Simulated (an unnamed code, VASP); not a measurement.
SiO2: VASP beside the unnamed code

The input INCAR:

```
SYSTEM = SiO2
ALGO = Normal
EDIFF = 1E-6
ENCUT = 520
ISIF = 2
ISMEAR = 0
LASPH = .TRUE.
LCHARG = .FALSE.
LREAL = .FALSE.
LWAVE = .FALSE.
NBANDS = 25
NELM = 100
PREC = Accurate
SIGMA = 0.05
```

File KPOINTS:

```
k-points
0
G
  6 6 8
  0 0 0
```

Contents of POSCAR:

```
SiO2
1.0
    4.1801000000      0.0000000000      0.0000000000
    0.0000000000      4.1801000000      0.0000000000
    0.0000000000      0.0000000000      2.9168000000
Si O
2 4
Direct
    0.5000000000      0.5000000000      0.5000000000
    0.0000000000      0.0000000000      0.0000000000
    0.6944252994      0.6944252994      0.0000000000
    0.1944252994      0.8055747006      0.5000000000
    0.3055747006      0.3055747006      0.0000000000
    0.8055747006      0.1944252994      0.5000000000
```

Input for the unnamed code:

```yaml
crystal:
  lattice:
    - [4.1801, 0.0, 0.0]
    - [0.0, 4.1801, 0.0]
    - [0.0, 0.0, 2.9168]
  atoms:
    - { symbol: Si, position: [0.5, 0.5, 0.5] }
    - { symbol: Si, position: [0.0, 0.0, 0.0] }
    - { symbol: O, position: [0.6944252994, 0.6944252994, 0.0] }
    - { symbol: O, position: [0.1944252994, 0.8055747006, 0.5] }
    - { symbol: O, position: [0.3055747006, 0.3055747006, 0.0] }
    - { symbol: O, position: [0.8055747006, 0.1944252994, 0.5] }
basis:
  ecutwfc: 520.0
kpoints:
  mp_grid: { grid: [6, 6, 8] }
hamiltonian:
  xc: lda
  pseudopotentials: { kind: paw, paw: { folder: soft_1 } }
scf:
  occupations: { method: gaussian, width: 0.05 }
output:
  forces: true
  stress: true
  eigenvalues: true
```

Alike in both runs: task single point; functional LDA; k mesh 6 × 6 × 8; occupations gaussian, width 0.05 eV; no spin polarisation.

|  | VASP | unnamed code |
| --- | --- | --- |
| version | VASP 6.6.1 | unnamed code |
| potentials or method | VASP PAW LDA potentials, release 64 (Si, O), cutoff 520 eV | scalar-relativistic, plane waves, PAW |
| valence electrons in the cell | 32 | 32 |

The unnamed code gave:

* gap on the k mesh at the Fermi level (eV): 3.72
* least direct gap on the mesh (eV): 3.72
* rms of the force components (eV/Å): 0.073

Question: Which values does VASP return?

Answer: gap on the k mesh at the Fermi level (eV): 3.72; least direct gap on the mesh (eV): 3.72; rms of the force components (eV/Å): 0.072.

LDA's correlation is that of Perdew and Zunger in VASP and of Perdew and Wang (1992) in the unnamed code. Atom by atom the forces differ by 0.000 eV/Å (rms over components).

Cost of the runs:

|  | VASP | unnamed code |
| --- | --- | --- |
| wall time | not given | 4.4 s |
| run on | 1 core | 2 threads |
| processor | AMD EPYC 7R13 | Arm Neoverse N1 |
| launch command | `mpirun -np 1 vasp_std > vasp.out` | `dft run input.yaml --threads 2 --pin off --max-ram 4096MiB --backend cpu --events-out ev --progress --plain --runs-dir out` |

Each time is that of a single run on a shared host, so it is rough. A run may also have computed things that aren't shown. The unnamed code was a development build.
